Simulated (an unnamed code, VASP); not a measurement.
One calculation of InSb, two programs

File POSCAR:

```
InSb
1.0
    0.0000000000      3.3200000000      3.3200000000
    3.3200000000      0.0000000000      3.3200000000
    3.3200000000      3.3200000000      0.0000000000
In Sb
1 1
Direct
    0.0052170205      0.0052170205      0.0052170205
    0.2500000000      0.2500000000      0.2500000000
```

File INCAR.step1:

```
PREC     = Accurate       # precision mode
ENCUT    = 520            # plane-wave cutoff, eV
EDIFF    = 1E-5           # SCF threshold, eV
ISMEAR   = -1             # smearing method
SIGMA    = 0.05           # smearing width, eV
LREAL    = False          # projectors in reciprocal space
LASPH    = True           # aspherical terms in the spheres
NELM     = 100            # most SCF steps
ALGO     = Normal         # electronic algorithm
ISIF     = 2              # what is computed and relaxed
LWAVE    = True           # write WAVECAR
NBANDS   = 16             # bands
GGA      = PE             # functional
```

File INCAR.step2:

```
PREC     = Accurate       # precision mode
ENCUT    = 520            # plane-wave cutoff, eV
EDIFF    = 1E-6           # SCF threshold, eV
ISMEAR   = -1             # smearing method
SIGMA    = 0.05           # smearing width, eV
LREAL    = False          # projectors in reciprocal space
LASPH    = True           # aspherical terms in the spheres
NELM     = 100            # most SCF steps
ALGO     = Normal         # electronic algorithm
ISIF     = 2              # what is computed and relaxed
LWAVE    = False          # write WAVECAR
LCHARG   = True           # write CHGCAR
GGA      = PE             # functional
LHFCALC  = True           # exact exchange
AEXX     = 0.25           # exact-exchange fraction
PRECFOCK = Normal       
LELF     = True           # ELF
LVHAR    = True         
NBANDS   = 16             # bands
ISTART   = 1
```

Contents of KPOINTS:

```
Automatic mesh
0
Gamma
  4 4 4
```

Input for the unnamed code:

```yaml
crystal:
  lattice:
    - [0.0, 3.32, 3.32]
    - [3.32, 0.0, 3.32]
    - [3.32, 3.32, 0.0]
  atoms:
    - { symbol: In, position: [0.0052170205, 0.0052170205, 0.0052170205] }
    - { symbol: Sb, position: [0.25, 0.25, 0.25] }
kpoints:
  mp_grid: { grid: [4, 4, 4] }
hamiltonian:
  xc: pbe0
  pseudopotentials: { kind: paw }
scf:
  occupations: { method: fermi_dirac, width: 0.05 }
  convergence: { dr2_threshold: "1e-10 eV" }
  exx:
    energy_threshold: "2e-8 eV"
    singularity: { truncated: { radius: 10.37955 } }
output:
  forces: true
  stress: true
  eigenvalues: true
```

Alike in both runs: task single point; functional PBE0; k mesh 4 × 4 × 4; occupations fermi-dirac, width 0.05 eV; no spin polarisation.

|  | VASP | unnamed code |
| --- | --- | --- |
| version | VASP 6.6.1 | unnamed-code development build |
| potentials or method | VASP PAW PBE potentials, release 64 (In_d, Sb) | plane waves, PAW datasets (generated soft set 1) |
| plane-wave cutoff (eV) | 520 | 420 |
| valence electrons in the cell | 18 | 28 |

```csv
,VASP,unnamed code,unnamed code less VASP
gap on the k mesh at the Fermi level (eV),0.56,0.59,+0.034
rms of the force components (eV/Å),0.211,0.235,+0.0248
```

Atom by atom the forces differ by 0.025 eV/Å (rms over components). VASP's potentials hold 18 valence electrons a cell and the unnamed code's 28, so a difference there can come from the potentials and not from the codes.

Neither program's run includes spin-orbit coupling.

The command was `mpirun -np 1 vasp_std > vasp.out`.
